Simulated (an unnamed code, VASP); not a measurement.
# Mg2CdS3: VASP beside the unnamed code

```
Mg Cd S
1.0
     3.76909    0.00000    0.00000
    -1.88454    3.26413    0.00000
     0.00000    0.00000    9.22677
Mg Cd S
2 1 3
Direct
  0.66667 0.33333 0.83812
  0.33333 0.66667 0.16188
  0.00000 0.00000 0.50000
  0.33333 0.66667 0.67839
  0.66667 0.33333 0.32161
  0.00000 0.00000 0.00000
```

Alike in both runs: functional PBE; k mesh 6 × 6 × 2; occupations gaussian, width 0.1 eV; no spin polarisation.

The unnamed code relaxed the structure, and its values are those at the end. VASP's run is a single point on that final structure, the one shown.

```csv
,VASP,unnamed code
version,VASP 6.6.1,unnamed code
potentials or method,"VASP PAW PBE potentials, release 64 (Mg, Cd, S)","scalar-relativistic, plane waves, PAW"
plane-wave cutoff (eV),520,420
valence electrons in the cell,34,58
```

VASP gave:

* gap on the k mesh at the Fermi level (eV): 1.68
* least direct gap on the mesh (eV): 2.29
* pressure (GPa): -0.2
* rms of the force components (eV/Å): 0.006

Q: Which values does the unnamed code return?

A: gap on the k mesh at the Fermi level (eV): 1.69; least direct gap on the mesh (eV): 2.30; pressure (GPa): -0.2; rms of the force components (eV/Å): 0.011.

VASP's potentials hold 34 valence electrons a cell and the unnamed code's 58, so a difference there can come from the potentials and not from the codes.

How long it took:

- unnamed code: 42 s of wall time on 1 thread of an Intel Xeon at 2.5 GHz (Skylake/Cascade Lake), started by `dft run input.yaml --threads 1 --pin off --max-ram 2560MiB --backend cpu --events-out ev --progress --plain --runs-dir out`.

Each run was timed once on a host shared with other jobs, which can slow it. The unnamed code's time covers its whole relaxation, of 5 steps. The unnamed code was a development build.
